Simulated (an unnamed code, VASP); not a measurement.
# One calculation of SnAs, two programs

The input POSCAR:

```
SnAs
1.0
    0.0000000000      2.5220913170      2.5220913170
    2.5220913170      0.0000000000      2.5220913170
    2.5220913170      2.5220913170      0.0000000000
Sn As
1 1
Direct
    0.0000000000      0.0000000000      0.0000000000
    0.5000000000      0.5000000000      0.5000000000
```

INCAR.step1

```
ALGO = Normal
EDIFF = 1E-5
ENCUT = 440
GGA = PE
GGA_COMPAT = F
ISMEAR = 0
LASPH = T
LCHARG = F
LREAL = F
LWAVE = T
NBANDS = 16
NELM = 120
PREC = Accurate
SIGMA = 0.001
```

The input INCAR.step2:

```
ALGO = Normal
EDIFF = 1E-8
ENCUT = 440
GGA_COMPAT = F
ISIF = 2
ISMEAR = 0
ISTART = 1
LASPH = T
LCHARG = F
LEFG = T
LMIXTAU = T
LREAL = F
LWAVE = F
METAGGA = R2SCAN
NBANDS = 16
NELM = 120
PREC = Accurate
SIGMA = 0.001
```

File KPOINTS:

```
k-points
0
Gamma
  11 11 11
```

Input for the unnamed code:

```yaml
crystal:
  lattice:
    - [0.0, 2.522091317, 2.522091317]
    - [2.522091317, 0.0, 2.522091317]
    - [2.522091317, 2.522091317, 0.0]
  atoms:
    - { symbol: Sn, position: [0.0, 0.0, 0.0] }
    - { symbol: As, position: [0.5, 0.5, 0.5] }
kpoints:
  mp_grid: { grid: [11, 11, 11] }
scf:
  occupations: { method: gaussian, width: 0.001 }
  mixing: { algorithm: anderson, beta: 0.3 }
hamiltonian:
  xc: r2scan
  pseudopotentials: { kind: all_electron, datasets: crystal }
output:
  forces: true
  stress: true
  eigenvalues: true
  efg: { contact_densities: true }
```

Alike in both runs: task electric field gradients; functional r2SCAN; k mesh 11 × 11 × 11; occupations gaussian, width 0.001 eV; no spin polarisation.

|  | VASP | unnamed code |
| --- | --- | --- |
| version | VASP 6.6.1 | unnamed code |
| potentials or method | VASP PAW PBE potentials, release 64 (Sn_d, As), cutoff 440 eV | all-electron PAW with datasets made for the crystal, scalar-relativistic |

The unnamed code gave:

| Quantity | Value |
| --- | --- |
| gap on the k mesh at the Fermi level (eV) | none |
| pressure (GPa) | 70.8 |

Task: Which values does VASP return?

Result: gap on the k mesh at the Fermi level (eV): none; pressure (GPa): 71.5.

VASP's potentials were made for PBE, not for r2SCAN. A gap of «none» marks a metal or a gap that the smearing closes. Both programs put the cell under a high pressure, so it lies far from rest at this level. The unnamed code ran all-electron here, and VASP with PAW potentials.

How long it took:

|  | unnamed code | VASP |
| --- | --- | --- |
| wall time | 20 s | not given |
| run on | 1 thread | 1 core |
| processor | Arm Neoverse V2 | Intel Xeon (Emerald Rapids) |
| launch command | `dft run input.yaml --threads 1 --pin off --max-ram 2048MiB --backend cpu --events-out ev --progress --plain --runs-dir out` | `mpirun -np 1 vasp_std > vasp.out` |

Each time is that of a single run on a shared host, so it is rough. A time includes anything else that the run computed. The unnamed code was a development build. These times show the scale of the cost.
